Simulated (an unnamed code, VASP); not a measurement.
# One calculation of MoS2, two programs

The input INCAR:

```
  PREC = Accurate
  ENCUT = 400
  EDIFF = 1E-6
  ISMEAR = 0
  SIGMA = 0.04
  LREAL = False
  LASPH = True
  NELM = 120
  ALGO = Normal
  ISIF = 2
  LWAVE = False
  LCHARG = False
  LDIPOL = True
  IDIPOL = 3
  DIPOL = 0.5 0.5 0.648
  GGA = PS
  IVDW = 13
  NBANDS = 49
  GGA_COMPAT = False
  NELMDL = -8
```

KPOINTS

```
Automatic mesh
0
Gamma
  9 9 1
```

The input POSCAR:

```
MoS2
1.0
    0.0000000284      5.4129525108      0.0000000000
   -4.6877543980     -2.7064762308      0.0000000000
    0.0000000000      0.0000000000     24.6196809413
S Mo
6 3
Direct
    0.3313020109      0.8331491179      0.5837449116
    0.0018471069      0.1686979891      0.5837449116
    0.6668508821      0.4981528931      0.5837449116
    0.3328836216      0.8333237197      0.7113685649
    0.0004400981      0.1671163784      0.7113685649
    0.6666762803      0.4995599019      0.7113685649
    0.6667646455      0.1663443137      0.6479099673
    0.3336556863      0.5004203318      0.6479099673
   -0.0004203318      0.8332353545      0.6479099673
```

Input for the unnamed code:

```yaml
crystal:
  lattice:
    - [2.84e-08, 5.4129525108, 0.0]
    - [-4.687754398, -2.7064762308, 0.0]
    - [0.0, 0.0, 24.6196809413]
  atoms:
    - { symbol: S, position: [0.3313020109, 0.8331491179, 0.5837449116] }
    - { symbol: S, position: [0.0018471069, 0.1686979891, 0.5837449116] }
    - { symbol: S, position: [0.6668508821, 0.4981528931, 0.5837449116] }
    - { symbol: Mo, position: [0.6667646455, 0.1663443137, 0.6479099673] }
    - { symbol: Mo, position: [0.3336556863, 0.5004203318, 0.6479099673] }
    - { symbol: Mo, position: [-0.0004203318, 0.8332353545, 0.6479099673] }
    - { symbol: S, position: [0.3328836216, 0.8333237197, 0.7113685649] }
    - { symbol: S, position: [0.0004400981, 0.1671163784, 0.7113685649] }
    - { symbol: S, position: [0.6666762803, 0.4995599019, 0.7113685649] }
basis:
  ecutwfc: 420
kpoints:
  mp_grid: { grid: [9, 9, 1] }
hamiltonian:
  xc: pbesol
  dispersion: d4
  pseudopotentials: { kind: paw, paw: { folder: soft_1 } }
scf:
  occupations: { method: gaussian, width: 0.04 }
  n_extra_bands: 9
  max_iter: 160
output:
  forces: true
  eigenvalues: true
efield:
  axis: 3
  dipole_correction: true
```

Alike in both runs: task single point; functional PBEsol; dispersion D4; k mesh 9 × 9 × 1; occupations gaussian, width 0.04 eV; no spin polarisation.

|  | VASP | unnamed code |
| --- | --- | --- |
| version | VASP 6.6.1 | unnamed code |
| potentials or method | VASP PAW PBE potentials, release 64 (S, Mo_sv) | scalar-relativistic, plane waves, PAW |
| plane-wave cutoff (eV) | 400 | 420 |
| valence electrons in the cell | 78 | 78 |

```csv
,VASP,unnamed code,unnamed code less VASP
gap on the k mesh at the Fermi level (eV),1.88,1.87,-0.005
least direct gap on the mesh (eV),1.88,1.87,-0.005
rms of the force components (eV/Å),0.146,0.147,+0.0007
```

VASP's potentials were made for PBE, not for PBEsol, and the unnamed code warns of the same on its side.

Cost of the runs:

|  | unnamed code | VASP |
| --- | --- | --- |
| wall time | 17 s | not given |
| run on | 2 threads | 1 core |
| processor | AMD EPYC 7R13 (Zen 3) | Intel Xeon 8259CL |
| launch command | `dft run input.yaml --threads 2 --pin off --max-ram 22528MiB --backend cpu --events-out ev --progress --plain --runs-dir out` | `mpirun -np 1 vasp_std > vasp.out` |

Each run was timed once on a host shared with other jobs, which can slow it. A time includes anything else that the run computed. The unnamed code was a development build.
